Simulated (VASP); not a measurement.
## Ba16Ti15O48 (a cell with a defect): single point with PBE

The system is Ba16Ti15O48 (a cell with a defect).

```
Ba Ti O
1.0
     0.00000    7.96912    8.41080
     7.96912    0.00000    8.41080
     7.96912    7.96912    0.00000
Ba Ti O
16 15 48
Direct
  0.14887 0.14582 0.10294
  0.40860 0.40255 0.35343
  0.14889 0.14581 0.60233
  0.40860 0.40253 0.83542
  0.14912 0.64710 0.10187
  0.40808 0.87837 0.35673
  0.16699 0.64341 0.59479
  0.39944 0.89573 0.85238
  0.65256 0.14283 0.10228
  0.88273 0.40173 0.35773
  0.64951 0.16256 0.59395
  0.89833 0.39615 0.85273
  0.64534 0.64003 0.12008
  0.90044 0.89536 0.35018
  0.64532 0.64002 0.59449
  0.90042 0.89536 0.85401
  0.03359 0.02293 0.47169
  0.28501 0.26761 0.22369
  0.02250 0.02184 0.97781
  0.27802 0.26398 0.72898
  0.03404 0.51718 0.47353
  0.28161 0.77513 0.21865
  0.03404 0.51720 0.97522
  0.28156 0.77515 0.72455
  0.53339 0.01828 0.47628
  0.78187 0.27470 0.22441
  0.53339 0.01830 0.97197
  0.78193 0.27466 0.71893
  0.78156 0.76105 0.22869
  0.53305 0.52351 0.97169
  0.78466 0.76791 0.72370
  0.13162 0.39375 0.11222
  0.38248 0.14482 0.36050
  0.13153 0.39379 0.36232
  0.38251 0.14483 0.11218
  0.13435 0.13696 0.36432
  0.38268 0.38523 0.11606
  0.13160 0.39263 0.61235
  0.38115 0.14121 0.86405
  0.13151 0.39275 0.86329
  0.38121 0.14114 0.61361
  0.13175 0.13525 0.86651
  0.37562 0.37651 0.62393
  0.13349 0.89149 0.11126
  0.37536 0.65542 0.34697
  0.13513 0.89551 0.35984
  0.38702 0.64331 0.10687
  0.13461 0.63293 0.36697
  0.38508 0.89057 0.10973
  0.13513 0.89548 0.60952
  0.38702 0.64333 0.86281
  0.13353 0.89149 0.86375
  0.37542 0.65538 0.62223
  0.13460 0.63297 0.86547
  0.38506 0.89057 0.61457
  0.63820 0.39277 0.10568
  0.89207 0.13885 0.35866
  0.65267 0.37784 0.34476
  0.88717 0.13806 0.11013
  0.63248 0.13564 0.36773
  0.88927 0.38655 0.11036
  0.65266 0.37786 0.62471
  0.88721 0.13811 0.86459
  0.63816 0.39279 0.86336
  0.89208 0.13886 0.61042
  0.63253 0.13563 0.86410
  0.88927 0.38657 0.61378
  0.63528 0.90091 0.10363
  0.89153 0.64590 0.35854
  0.63528 0.90096 0.36005
  0.89159 0.64580 0.10409
  0.65905 0.66433 0.33829
  0.88618 0.89070 0.11150
  0.63333 0.89378 0.61154
  0.88146 0.64415 0.86192
  0.63330 0.89390 0.86117
  0.88158 0.64405 0.61250
  0.63431 0.63700 0.86436
  0.88350 0.88438 0.61603
```

| Quantity | Value |
| --- | --- |
| Program | VASP 6.6.1 |
| Task | single point |
| Functional | PBE |
| Potentials or basis | VASP PAW PBE potentials, release 64 (Ba_sv, Ti_sv, O) |
| Cutoff | 520 eV |
| k mesh | 1 × 1 × 1 |
| Occupations | fermi-dirac, width 0.01 eV |
| Spin | no spin polarisation |
| Dipole correction | no |
| Charge | -4 |
| Further INCAR settings | LREAL = Auto; ALGO = Normal; EDIFF = 1e-06; NBANDS = 359; NELECT = 632.0 |

The largest force is 0.115 eV/Å.

Forces in eV/Å, atoms in the order of the input:
```
Ba   0.013 -0.010 -0.051
Ba  -0.005 -0.052 -0.101
Ba   0.009 -0.014 -0.052
Ba   0.052  0.004 -0.101
Ba  -0.001  0.001 -0.055
Ba   0.061 -0.060 -0.030
Ba   0.041 -0.041 -0.099
Ba   0.013 -0.013 -0.052
Ba   0.038 -0.039 -0.051
Ba  -0.013  0.014 -0.019
Ba  -0.016  0.015 -0.098
Ba   0.015 -0.014 -0.053
Ba  -0.028 -0.050 -0.021
Ba   0.032  0.007 -0.054
Ba   0.051  0.030 -0.022
Ba  -0.009 -0.032 -0.053
Ti   0.026 -0.016 -0.074
Ti   0.047 -0.046 -0.070
Ti   0.003 -0.008 -0.052
Ti   0.026 -0.028 -0.101
Ti   0.032 -0.029 -0.065
Ti   0.003 -0.091 -0.052
Ti   0.025 -0.033 -0.060
Ti   0.083 -0.010 -0.049
Ti   0.033 -0.026 -0.057
Ti  -0.075 -0.003 -0.043
Ti   0.033 -0.032 -0.057
Ti   0.003  0.073 -0.050
Ti   0.021 -0.023  0.050
Ti   0.020 -0.018 -0.071
Ti   0.050 -0.050 -0.070
O   -0.002  0.042  0.019
O   -0.015  0.036  0.019
O   -0.042  0.002  0.019
O   -0.034  0.016  0.018
O   -0.005  0.001  0.076
O   -0.004  0.004  0.064
O   -0.007  0.036  0.040
O   -0.007  0.021  0.044
O   -0.036  0.009  0.039
O   -0.020  0.006  0.044
O   -0.009  0.004  0.049
O   -0.007  0.009  0.066
O   -0.009  0.023  0.043
O   -0.008  0.075  0.046
O   -0.026  0.007  0.024
O   -0.009  0.009  0.032
O    0.000  0.003  0.057
O   -0.003  0.014  0.050
O   -0.006  0.025  0.024
O   -0.009  0.010  0.031
O   -0.020  0.006  0.042
O   -0.070  0.010  0.044
O   -0.007  0.000  0.060
O   -0.016  0.003  0.051
O   -0.007  0.024  0.028
O   -0.008  0.016  0.027
O    0.062  0.009  0.050
O    0.016  0.008  0.045
O   -0.011  0.003  0.054
O   -0.002  0.005  0.048
O   -0.011 -0.062  0.048
O   -0.006 -0.013  0.043
O   -0.024  0.008  0.027
O   -0.016  0.006  0.027
O   -0.003  0.010  0.054
O   -0.004  0.001  0.049
O   -0.008  0.029  0.012
O   -0.009  0.040  0.007
O   -0.028  0.008  0.008
O   -0.038  0.007  0.010
O   -0.016  0.015 -0.023
O   -0.012  0.013 -0.001
O   -0.018  0.037  0.020
O    0.004  0.034  0.018
O   -0.035  0.016  0.020
O   -0.031 -0.004  0.017
O   -0.007  0.002  0.072
O   -0.001  0.005  0.069
```

Levels at points of the mesh, in eV from the Fermi level:
```tsv
k point	band 314	band 315	band 316	band 317	band 318	band 319
(0.00, 0.00, 0.00)	-0.63	-0.45	-0.32	1.97	2.24	2.33
```

It took 42 min on 1 thread of Intel Xeon 8259CL (shared host), peak memory 1.3 GiB.

Caveat: the k points lie up to 0.67 Å⁻¹ apart; the cell carries a net charge on a neutralising background, which shifts energy and pressure; the cell is charged against a uniform background, so pressure and absolute levels hang on convention; spin-orbit coupling is left out, which moves the levels of the heavy elements.
